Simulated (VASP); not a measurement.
## GaSb: single point with PBEsol

The system is GaSb.

```
Ga Sb
1.0
    -0.00434    3.06853    3.07255
     3.08144    0.01521    3.05300
     3.06876    3.03630    0.02789
Ga Sb
1 1
Direct
  0.99837 0.00195 0.99697
  0.23855 0.25932 0.25096
```

```yaml
Program: VASP 6.6.1
Task: single point
Functional: PBEsol
Potentials_or_basis: VASP PAW PBE potentials, release 64 (Ga_d, Sb)
Cutoff: 520 eV
k_mesh: 3 × 3 × 3
Occupations: gaussian, width 0.02 eV
Spin: no spin polarisation
Dipole_correction: no
Further_INCAR_settings: ALGO = Normal; EDIFF = 1e-06; NBANDS = 16
```

| Quantity | Value |
| --- | --- |
| Pressure | 2.4 GPa |
| Largest force | 0.228 eV/Å |
| Band gap on the k mesh | 0.06 eV, direct |

Forces in eV/Å, atoms in the order of the input:
```
Ga   0.227 -0.005  0.010
Sb  -0.227  0.005 -0.010
```

Stress tensor (GPa, compression positive):
```
 2.33  0.29  0.12
 0.29  2.58 -1.58
 0.12 -1.58  2.40
```

Levels at points of the mesh, in eV from the valence-band top:
```
           k point  band 5  band 6  band 7  band 8  band 9  band 10  band 11  band 12  band 13  band 14
(0.00, 0.00, 0.00)  -15.02  -11.56   -0.12   -0.08    0.00     0.06     2.48     2.70     2.85     5.60
```

It took 25 s on 1 thread of Intel Xeon 6975P-C (shared host), peak memory 0.15 GiB.

Caveat: the k points lie up to 0.60 Å⁻¹ apart; the PAW data sets were made with another functional, which shifts forces and pressure a little; spin-orbit coupling is left out, which moves the levels of the heavy elements. A k mesh can miss the band edges.
